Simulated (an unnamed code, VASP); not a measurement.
**Cu2Au in VASP and in the unnamed code**

```
Cu Au
1.0
     0.00000    0.00000   -4.36506
    -4.08051   -2.24226    0.00000
     0.00000    4.48452    0.00000
Cu Au
4 2
Direct
  0.75000 0.65015 0.63856
  0.75000 0.34985 0.98841
  0.25000 0.34985 0.36144
  0.25000 0.65015 0.01159
  0.75000 0.00000 0.30067
  0.25000 0.00000 0.69933
```

Alike in both runs: functional PBEsol; k mesh 8 × 12 × 12; occupations gaussian, width 0.1 eV; no spin polarisation.

The unnamed code relaxed the structure, and its values are those at the end. VASP's run is a single point on that final structure, the one shown.

|  | VASP | unnamed code |
| --- | --- | --- |
| version | VASP 6.6.1 | unnamed code |
| potentials or method | VASP PAW PBE potentials, release 64 (Cu, Au) | scalar-relativistic, plane waves, PAW |
| plane-wave cutoff (eV) | 520 | 420 |
| valence electrons in the cell | 66 | 114 |

```csv
,VASP,unnamed code,unnamed code less VASP
gap on the k mesh at the Fermi level (eV),none,none,-
pressure (GPa),0.0,0.0,-0.03
rms of the force components (eV/Å),0.008,0.001,-0.0062
```

VASP's potentials were made for PBE, not for PBEsol. A gap of «none» marks a metal or a gap that the smearing closes. The functional is the same, so the differences come from potentials, cutoffs and numerics. VASP's potentials hold 66 valence electrons a cell and the unnamed code's 114, so a difference there can come from the potentials and not from the codes.

Neither program's run includes spin-orbit coupling.

Cost of the runs:

|  | VASP | unnamed code |
| --- | --- | --- |
| wall time | not given | 246 s |
| run on | 1 core | 1 thread |
| processor | Intel Xeon 6975P-C (Granite Rapids) | Intel Xeon 6975P-C (Granite Rapids) |
| launch command | `mpirun -np 1 vasp_std > vasp.out` | `dft run input.yaml --threads 1 --pin off --max-ram 2560MiB --backend cpu --events-out ev --progress --plain --runs-dir out` |

Each run was timed once on a host shared with other jobs, which can slow it. The unnamed code's time covers its whole relaxation, of 8 steps. The unnamed code was a development build.
